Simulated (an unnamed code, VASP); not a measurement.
## Two plane-wave programs on Si2F3

```xyz
5
Lattice="2.7209 1.5709 2.1809 -2.7209 1.5709 2.1809 0.0000 -3.1418 2.1809" Properties=species:S:1:pos:R:3 pbc="T T T"
Si    0.0000    0.0000    1.6873
Si    0.0000    0.0000    4.8555
F    -1.3780    1.5709    2.1809
F    -0.6714   -1.9789    2.1809
F     2.0495    0.4079    2.1809
```

Change from the starting cell: species swapped into the Ni3Se2 type (R32, No. 155).

Alike in both runs: task relaxation of cell and atoms; functional PBE; k mesh 6 × 6 × 6; occupations gaussian, width 0.1 eV; no spin polarisation.

|  | VASP | unnamed code |
| --- | --- | --- |
| version | VASP 6.6.1 | unnamed code |
| potentials or method | VASP PAW PBE potentials, release 64 (Si, F), cutoff 600 eV | scalar-relativistic, plane waves, PAW |
| valence electrons in the cell | 29 | 29 |

VASP gave:

| Quantity | Value |
| --- | --- |
| gap on the k mesh at the Fermi level, each at its own relaxed structure (eV) | none |
| relaxed volume (Å³/atom) | 16.35 |
| relaxed length of the cell vector where the two differ most in proportion (Å) | 4.412 |

Q: Which values does the unnamed code return?

A: gap on the k mesh at the Fermi level, each at its own relaxed structure (eV): none; relaxed volume (Å³/atom): 20.63; relaxed length of the cell vector where the two differ most in proportion (Å): 4.861.

A gap of «none» marks a metal or a gap that the smearing closes. One of these differences is far larger than is usual between the two programs; its cause wasn't traced.

Noted on VASP's run: the volume moved by over 15 %.

Time and hardware:

- unnamed code: 214 s of wall time on 1 thread of an Intel Xeon at 2.5 GHz (Skylake/Cascade Lake), started by `dft run input.yaml --threads 1 --pin off --max-ram 2560MiB --backend cpu --events-out ev --progress --plain --runs-dir out`.

Each time is that of a single run on a host shared with other jobs, which can slow it. The unnamed code's time covers its whole relaxation, of 22 steps. The unnamed code was a development build. These times show the scale of the cost.
